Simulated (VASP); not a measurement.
Wanted: the native input for a VASP 6.6.1 run.

```yaml
Task: single point
Functional: r2SCAN
Dispersion: rVV10
Potentials_or_basis: VASP PAW PBE potentials, release 64 (Te, Mo_sv)
Cutoff: 550 eV
k_mesh: 6 × 6 × 4
Occupations: fermi-dirac, width 0.03 eV
Spin: no spin polarisation
Dipole_correction: no
Further_INCAR_settings: ALGO = Normal; EDIFF = 1e-06; NBANDS = 35
```

The system is Te2Mo.

```
CELL_PARAMETERS angstrom
3.80624 -2.20970 0.02864
3.80624 2.20970 0.02864
-2.60426 0.00000 9.27045
ATOMIC_POSITIONS crystal
Te 0.87895 0.87895 0.64036
Te 0.70349 0.70349 0.10601
Te 0.29651 0.29651 0.89399
Te 0.12105 0.12105 0.35964
Mo 0.39833 0.39833 0.19269
Mo 0.60167 0.60167 0.80731
```

One way to write it, as run:

POSCAR

```
Te2Mo
1.0
    3.8062382192     -2.2097041901      0.0286387331
    3.8062382192      2.2097041901      0.0286387331
   -2.6042578054      0.0000000000      9.2704522497
Te Mo
4 2
Direct
    0.8789541457      0.8789541457      0.6403584930
    0.7034909400      0.7034909400      0.1060112495
    0.2965090600      0.2965090600      0.8939887505
    0.1210458543      0.1210458543      0.3596415070
    0.3983265855      0.3983265855      0.1926945112
    0.6016734145      0.6016734145      0.8073054888
```

INCAR.step1

```
ALGO = Normal
EDIFF = 1E-5
ENCUT = 550
GGA = PE
GGA_COMPAT = False
ISMEAR = -1
LASPH = True
LCHARG = False
LREAL = False
LWAVE = True
NBANDS = 35
NELM = 120
PREC = Accurate
SIGMA = 0.03
```

INCAR.step2

```
ALGO = Normal
BPARAM = 11.95
CPARAM = 0.0093
EDIFF = 1E-6
ENCUT = 550
GGA_COMPAT = False
ISIF = 2
ISMEAR = -1
ISTART = 1
IVDW_NL = 2
LASPH = True
LCHARG = True
LELF = True
LMIXTAU = True
LREAL = False
LUSE_VDW = True
LVHAR = True
LWAVE = False
METAGGA = R2SCAN
NBANDS = 35
NELM = 120
PREC = Accurate
SIGMA = 0.03
```

KPOINTS

```
k-points
0
Gamma
  6 6 4
```

Potentials or basis: VASP PAW PBE potentials, release 64 (Te, Mo_sv).

Run with:

```bash
$ cat potpaw_PBE.64/Te/POTCAR potpaw_PBE.64/Mo_sv/POTCAR > POTCAR
$ cp INCAR.step1 INCAR
$ mpirun -np 1 vasp_std > vasp.out
$ cp INCAR.step2 INCAR
$ mpirun -np 1 vasp_std > vasp.out
```

It gave:

```
Pressure               : 0.3 GPa
Largest force          : 0.028 eV/Å
Band gap on the k mesh : zero (bands 26 and 27 overlap by 0.47 eV)
```

Caveat: the PAW data sets were made with another functional, which shifts forces and pressure a little; spin-orbit coupling is left out, which moves the levels of the heavy elements.

Run time: 34 min on 1 thread of Oxide Virtual Turin-like Processor, with other jobs on the host, peak memory 0.82 GiB.
